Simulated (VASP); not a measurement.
# Ta5F2 in VASP: a series of runs, part 2 of 2

VASP 6.6.1. The steps go on from the part before.

## Step 4: Single point, PBE

This run uses another cell than the first one, of 23.61 Å³/atom.

INCAR

```
SYSTEM = Ta5F2
PREC = Accurate ; ENCUT = 600
EDIFF = 1E-6 ; ISMEAR = 0
SIGMA = 0.2 ; LREAL = .FALSE.
LASPH = .TRUE. ; NELM = 120
ALGO = Normal ; ISIF = 2
LWAVE = .FALSE. ; LCHARG = .FALSE.
GGA = PE ; NBANDS = 44
GGA_COMPAT = .FALSE.
```

KPOINTS

```
Automatic mesh
0
G
  3 3 4
  0 0 0
```

POSCAR

```
Ta5F2
1.0
    6.3753266485      0.0000000000      0.0000000000
    0.0000000000      6.3753266485      0.0000000000
    0.0000000000      0.0000000000      4.0668449924
Ta F
5 2
Direct
    0.7734445575      0.7734445575      0.0000000000
    0.2265554425      0.2265554425      0.0000000000
    0.2265554425      0.7734445575      0.0000000000
    0.7734445575      0.2265554425      0.0000000000
    0.5000000000      0.5000000000      0.0000000000
    0.0000000000      0.0000000000      0.2559471887
    0.0000000000      0.0000000000      0.7440528113
```

Potentials or basis: VASP PAW PBE potentials, release 64 (Ta_pv, F).

Run with:

```bash
$ cat potpaw_PBE.64/Ta_pv/POTCAR potpaw_PBE.64/F/POTCAR > POTCAR
$ mpirun -np 1 vasp_std > vasp.out
```

OUTCAR:

```text
SYSTEM = Ta5F2
   PREC = Accurate
   ENCUT = 600
   EDIFF = 1E-6
   ISMEAR = 0
   LREAL = .FALSE.
   LASPH = .TRUE.
   NELM = 120
   ISIF = 2
   GGA = PE

 ion  position               nearest neighbor table
   1  0.773  0.773  0.000-   6 2.29   7 2.29   5 2.47   4 2.89   3 2.89   4 3.49   3 3.49
   2  0.227  0.227  0.000-   6 2.29   7 2.29   5 2.47   4 2.89   3 2.89   3 3.49   4 3.49
   3  0.227  0.773  0.000-   6 2.29   7 2.29   5 2.47   2 2.89   1 2.89   1 3.49   2 3.49
   4  0.773  0.227  0.000-   6 2.29   7 2.29   5 2.47   2 2.89   1 2.89   1 3.49   2 3.49
   5  0.500  0.500  0.000-   1 2.47   2 2.47   3 2.47   4 2.47
   6  0.000  0.000  0.256-   1 2.29   2 2.29   3 2.29   4 2.29
   7  0.000  0.000  0.744-   1 2.29   2 2.29   3 2.29   4 2.29

  LATTYP: Found a simple tetragonal cell.
 ALAT       =     6.3753266485
 C/A-ratio  =     0.6379037839

  Lattice vectors:

 A1 = (   6.3753266485,   0.0000000000,   0.0000000000)
 A2 = (   0.0000000000,   6.3753266485,   0.0000000000)
 A3 = (   0.0000000000,   0.0000000000,   4.0668449924)

Analysis of symmetry for initial positions (statically):
=====================================================================
 Subroutine PRICEL returns:
 Original cell was already a primitive cell.

 Routine SETGRP: Setting up the symmetry group for a
 simple tetragonal supercell.

 Subroutine GETGRP returns: Found 16 space group operations
 (whereof 16 operations were pure point group operations)
 out of a pool of 16 trial point group operations.

The static configuration has the point symmetry D_4h.

Analysis of symmetry for dynamics (positions and initial velocities):
=====================================================================
 Subroutine PRICEL returns:
 Original cell was already a primitive cell.

 Routine SETGRP: Setting up the symmetry group for a
[... 121 lines left out ...]
  volume/ion in A,a.u.               =      23.61       159.35
  Fermi-wavevector in a.u.,A,eV,Ry     =   1.223499  2.312078 20.367246  1.496950
  Thomas-Fermi vector in A             =   2.358608
   LORBIT       =      0    0 simple, 1 ext, 2 COOP (PROOUT), +10 PAW based schemes
   GGA     = PE    functional components
   LHFCALC =     F    Hartree Fock is set to
   AEXX    =    0.0000 exact exchange contribution
   IVDW    =     0    specifies the selected vdW correction
   LEPSILON=     F    determine dielectric tensor
   LRPA    =     F    only Hartree local field effects (RPA)
 non-spin polarized calculation
 Gauss-broadening in eV      SIGMA  =   0.20
  energy-cutoff  :      600.00
  volume of cell :      165.30
 maximum number of plane-waves:      5542
 NGX is ok and might be reduce to    54

 number of electron      69.0000009 magnetization

 Free energy of the ion-electron system (eV)
  ---------------------------------------------------
  ext. energy  EPLUGINS =         0.00000000
  ---------------------------------------------------
  free energy    TOTEN  =       -53.24456028 eV

  energy without entropy =      -53.09081582  energy(sigma->0) =      -53.16768805

 E-fermi :   2.3266     XC(G=0):  -9.8660

 val. band max:        2.3127685292   @ k =   0.3333   0.0000   0.2500
 cond. band min:       2.3337974592   @ k =   0.0000   0.0000   0.2500
 fundamental gap:      0.0210289300
 Fermi energy:         2.3265740015

 k-point     1 :       0.0000    0.0000    0.0000
  band No.  band energies     occupation
      1     -33.0603      2.00000
      2     -33.0603      2.00000
      3     -32.9695      2.00000
      4     -32.8862      2.00000
      5     -32.8135      2.00000
      6     -32.8135      2.00000
[... 412 lines left out ...]
     43       4.1958      0.00000
     44       4.3575      0.00000

------------------------ aborting loop because EDIFF is reached ----------------------------------------

  FORCE on cell =-STRESS in cart. coord.  units (eV):
  Direction    XX          YY          ZZ          XY          YZ          ZX
  --------------------------------------------------------------------------------------
  -------------------------------------------------------------------------------------
  Total        0.2276794      0.2276794      0.0119628      0.0000000      0.0000000     -0.0000000
  in kB        2.2068451      2.2068451      0.1159523      0.0000000      0.0000000     -0.0000000
  external PRESSURE =       1.5098808 kB  Pullay stress =       0.0000000 kB

 VOLUME and BASIS-vectors are now :
 -----------------------------------------------------------------------------
  energy-cutoff  :      600.00
  volume of cell :      165.30
      direct lattice vectors                 reciprocal lattice vectors
     6.375326648  0.000000000  0.000000000     0.156854708  0.000000000  0.000000000
     0.000000000  6.375326648  0.000000000     0.000000000  0.156854708  0.000000000
     0.000000000  0.000000000  4.066844992     0.000000000  0.000000000  0.245890857

 POSITION                                       TOTAL-FORCE (eV/Angst)
 -----------------------------------------------------------------------------------
      4.93096      4.93096      0.00000        -0.015772     -0.015772      0.000000
      1.44436      1.44436      0.00000         0.015772      0.015772      0.000000
      1.44436      4.93096      0.00000         0.015772     -0.015772      0.000000
      4.93096      1.44436      0.00000        -0.015772      0.015772     -0.000000
      3.18766      3.18766      0.00000        -0.000000     -0.000000      0.000000
      0.00000      0.00000      1.04090         0.000000     -0.000000      0.047776
      0.00000      0.00000      3.02595        -0.000000     -0.000000     -0.047776
 -----------------------------------------------------------------------------------
    total drift:                               -0.000000      0.000000     -0.000000

  FREE ENERGIE OF THE ION-ELECTRON SYSTEM (eV)
  ---------------------------------------------------
  free  energy   TOTEN  =       -53.2445602840 eV

  energy  without entropy=      -53.0908158197  energy(sigma->0) =      -53.16768805
```

OSZICAR:

```text
N       E                     dE             d eps       ncg     rms          rms(c)
DAV:   1     0.715738882524E+03    0.71574E+03   -0.40807E+04   800   0.168E+03
DAV:   2    -0.117699076566E+02   -0.72751E+03   -0.70804E+03   892   0.460E+02
DAV:   3    -0.578715451048E+02   -0.46102E+02   -0.45006E+02  1056   0.102E+02
DAV:   4    -0.591934829463E+02   -0.13219E+01   -0.12762E+01   992   0.156E+01
DAV:   5    -0.592399498306E+02   -0.46467E-01   -0.46165E-01  1064   0.240E+00    0.242E+01
DAV:   6    -0.549155153159E+02    0.43244E+01   -0.48205E+01   984   0.356E+01    0.141E+01
DAV:   7    -0.535209674947E+02    0.13945E+01   -0.12021E+01   952   0.113E+01    0.850E+00
DAV:   8    -0.532416964333E+02    0.27927E+00   -0.13754E+00   992   0.534E+00    0.149E+00
DAV:   9    -0.532455179957E+02   -0.38216E-02   -0.95070E-02  1032   0.131E+00    0.606E-01
DAV:  10    -0.532453615246E+02    0.15647E-03   -0.30087E-02  1040   0.765E-01    0.230E-01
DAV:  11    -0.532446534201E+02    0.70810E-03   -0.11724E-02   980   0.478E-01    0.979E-02
DAV:  12    -0.532445611897E+02    0.92230E-04   -0.11559E-03  1036   0.145E-01    0.296E-02
DAV:  13    -0.532445609609E+02    0.22889E-06   -0.56582E-05  1000   0.405E-02    0.750E-03
DAV:  14    -0.532445602840E+02    0.67690E-06   -0.43353E-06   860   0.104E-02
   1 F= -.53244560E+02 E0= -.53167688E+02  d E =-.153744E+00
```

stdout:

```text
POSCAR found type information on POSCAR TaF
 POSCAR found :  2 types and       7 ions
 scaLAPACK will be used
 LDA part: xc-table for (Slater+PW92), standard interpolation
 POSCAR, INCAR and KPOINTS ok, starting setup
 FFT: planning ... GRIDC
 FFT: planning ... GRID_SOFT
 FFT: planning ... GRID
 WAVECAR not read
 entering main loop
```

Run time: 75 s. Hardware: 1 thread of Intel Xeon 8481C, shared host; peak memory 0.32 GiB.

Results:

```
Free energy            : -53.2446 eV
Pressure               : 0.2 GPa
Largest force          : 0.048 eV/Å
Band gap on the k mesh : zero (an odd number of electrons rules out a gap without spin polarisation)
```

Forces in eV/Å, atoms in the order of the input:
```
Ta  -0.016 -0.016  0.000
Ta   0.016  0.016  0.000
Ta   0.016 -0.016  0.000
Ta  -0.016  0.016  0.000
Ta   0.000  0.000  0.000
F    0.000  0.000  0.048
F    0.000  0.000 -0.048
```

Caveat: the k points lie up to 0.39 Å⁻¹ apart, too coarse for converged energies and pressures of a metal; spin-orbit coupling is left out, which moves the levels of the heavy elements.

## Step 5: Summary

```tsv
task	cell	k mesh	smearing	gap on the mesh (eV)	pressure (GPa)	relaxed volume (Å³/atom)	largest force (eV/Å)
relaxation of cell and atoms	relaxed from a = 3.261, b = 3.341, c = 10.028 Å, angles 89.6, 90.7, 91.4°, 7 atoms, atomic positions A	6 × 6 × 2	gaussian 0.2 eV	none	0.0	15.51	0.02
relaxation of cell and atoms	relaxed from a = 3.276, b = 3.276, c = 10.123 Å, 7 atoms, atomic positions B	10 × 10 × 4	gaussian 0.1 eV	none	0.0	15.48	0.01
single point	a = 6.375, b = 6.375, c = 4.067 Å, 7 atoms, atomic positions C	3 × 3 × 4	gaussian 0.2 eV	none	0.2	-	0.05
```

Alike in all rows: level PBE; potentials or basis VASP PAW PBE potentials, release 64 (Ta_pv, F); no spin polarisation; cutoff (eV) 600.

Caveats: some runs use coarse meshes; spin-orbit coupling is left out, which moves the levels of the heavy elements.

Absolute energies hang on the potentials; compare differences alone.

The gap in the log of VASP goes by the Fermi energy; the results here count the filled bands.